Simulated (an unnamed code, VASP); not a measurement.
# Two plane-wave programs on MnS

INCAR

```
SYSTEM = MnS
PREC = Accurate
ENCUT = 520
EDIFF = 1E-6
ISMEAR = -1
SIGMA = 0.1
LREAL = .FALSE.
LASPH = .TRUE.
NELM = 150
ALGO = Normal
ISIF = 2
LWAVE = .FALSE.
LCHARG = .TRUE.
ISPIN = 2
MAGMOM = 2.8 2.8 0 0
LORBIT = 11
LMAXMIX = 4
LDAU = .TRUE.
LDAUTYPE = 1
LDAUL = 2 -1
LDAUU = 4.4 0
LDAUJ = 0.9 0
LDAUPRINT = 1
GGA = PE
LELF = .TRUE.
LVHAR = .TRUE.
NBANDS = 31
```

The input KPOINTS:

```
regular mesh
0
G
  7 7 7
  0 0 0
```

POSCAR

```
MnS
1.0
    1.8540776564      1.0704525549      6.0200320852
   -1.8540776564      1.0704525549      6.0200320852
    0.0000000000     -2.1409040967      6.0200320852
Mn S
2 2
Direct
    0.0000000000      0.0000000000      0.0000000000
    0.5000000000      0.5000000000      0.5000000000
    0.7500000000      0.7500000000      0.7500000000
    0.2500000000      0.2500000000      0.2500000000
```

Input for the unnamed code:

```yaml
crystal:
  lattice:
    - [1.854077656353309, 1.0704525549468045, 6.020032085154286]
    - [-1.854077656353309, 1.0704525549468045, 6.020032085154286]
    - [0.0, -2.140904096734205, 6.020032085154286]
  atoms:
    - { symbol: Mn, position: [0.0, 0.0, 0.0], spin: 2.8 }
    - { symbol: Mn, position: [0.5, 0.5, 0.5], spin: 2.8 }
    - { symbol: S, position: [0.75, 0.75, 0.75] }
    - { symbol: S, position: [0.25, 0.25, 0.25] }
basis:
  ecutwfc: 550.0
kpoints:
  mp_grid:
    grid: [7, 7, 7]
hamiltonian:
  hubbard:
    - { species: Mn, l: d, u: 4.4, j: 0.9 }
magnetization:
  spin_polarized: true
scf:
  convergence:
    dr2_threshold: 1.0e-08
  occupations:
    method: fermi_dirac
    width: 0.1
```

Alike in both runs: task single point; functional PBE; k mesh 7 × 7 × 7; occupations fermi-dirac, width 0.1 eV; collinear spin; Hubbard terms Mn d U = 4.4 eV, J = 0.9 eV.

```csv
,VASP,unnamed code
version,VASP 6.6.1,unnamed code
potentials or method,"VASP PAW PBE potentials, release 64 (Mn_pv, S), cutoff 520 eV","plane waves, PAW"
valence electrons in the cell,38,42
```

VASP gave:

```
net moment per atom (μB)                                      : 2.50
size of the moment on the site where the two differ most (μB) : 4.58
```

Q: Estimate the unnamed code's values.

A: net moment per atom (μB): 2.50; size of the moment on the site where the two differ most (μB): 4.50.

Site moments also hang on the region over which each program counts them. The programs project onto different local orbitals, so the same U acts differently, and such runs can settle in different states. VASP's potentials hold 38 valence electrons a cell and the unnamed code's 42, so a difference there can come from the potentials and not from the codes.
